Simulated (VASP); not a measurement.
The system is AlP.

```xyz
2
Lattice="0.0000 2.7790 2.7790 2.7790 0.0000 2.7790 2.7790 2.7790 0.0000" Properties=species:S:1:pos:R:3 pbc="T T T"
P     4.1684    4.1684    4.1684
Al    0.0000    0.0000    0.0000
```

Base run:

- Program: VASP 6.6.1
- Functional: PBE
- Potentials or basis: VASP PAW PBE potentials, release 64 (P, Al)
- Cutoff: 500 eV
- k mesh: 8 × 8 × 8
- Occupations: fermi-dirac, width 0.05 eV
- Spin: no spin polarisation

Its results: band gap on the k mesh 1.68 eV, indirect (least direct gap 2.85 eV); pressure -2.2 GPa.

Q: The run is repeated on the same cell with these changes: functional from PBE to LDA; potentials or basis from VASP PAW PBE potentials, release 64 (P, Al) to VASP PAW LDA potentials, release 64 (P, Al). What comes out?

A: Band gap on the k mesh 1.54 eV, indirect (least direct gap 2.67 eV); pressure -5.3 GPa.

A k mesh can miss the band edges.

Wall time of the runs with 2 atoms in the input: LDA single point, 10 s; PBE single point, 12 s. They ran on one MPI rank of Intel Xeon Platinum 8375C (Ice Lake). Launch command: `mpirun -np 1 vasp_std > vasp.out`. This isn't a like-for-like benchmark. The hosts were shared with other jobs.
